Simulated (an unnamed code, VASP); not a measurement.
One calculation of TiAl, two programs

```
Ti Al
1.0
     2.62000    0.00000    0.00000
    -1.31000    2.26898    0.00000
     0.00000    0.00000    4.80474
Ti Al
1 1
Direct
  0.00000 0.00000 0.00000
  0.33333 0.66667 0.50000
```

Change from the starting cell: strain -0.080 along x and y, +0.040 along z, atoms carried along.

Alike in both runs: task single point; functional PBEsol; k mesh 24 × 24 × 14; occupations gaussian, width 0.15 eV; no spin polarisation.

```csv
,VASP,unnamed code
version,VASP 6.6.1,unnamed code
potentials or method,"VASP PAW PBE potentials, release 64 (Ti_sv, Al)","scalar-relativistic, plane waves, PAW"
plane-wave cutoff (eV),520,420
valence electrons in the cell,15,15
```

The unnamed code gave:

| Item | Value |
| --- | --- |
| gap on the k mesh at the Fermi level (eV) | none |
| pressure (GPa) | 17.5 |
| traceless stress, the component that is largest in VASP (GPa) | -18.73 |

Estimate VASP's values.

gap on the k mesh at the Fermi level (eV): none; pressure (GPa): 17.4; traceless stress, the component that is largest in VASP (GPa): -18.64.

VASP's potentials were made for PBE, not for PBEsol. A gap of «none» marks a metal or a gap that the smearing closes.

Cost of the runs:

|  | VASP | unnamed code |
| --- | --- | --- |
| wall time | not given | 3.5 s |
| run on | 1 core | 2 threads |
| processor | Intel Xeon 6975P-C (Granite Rapids) | Intel Xeon 6975P-C (Granite Rapids) |
| launch command | `mpirun -np 1 vasp_std > vasp.out` | `dft run input.yaml --threads 2 --pin off --max-ram 5120MiB --backend cpu --events-out ev --progress --plain --runs-dir out` |

Each time is that of a single run on a shared host, so it is rough. A run may also have computed things that aren't shown. The unnamed code was a development build.
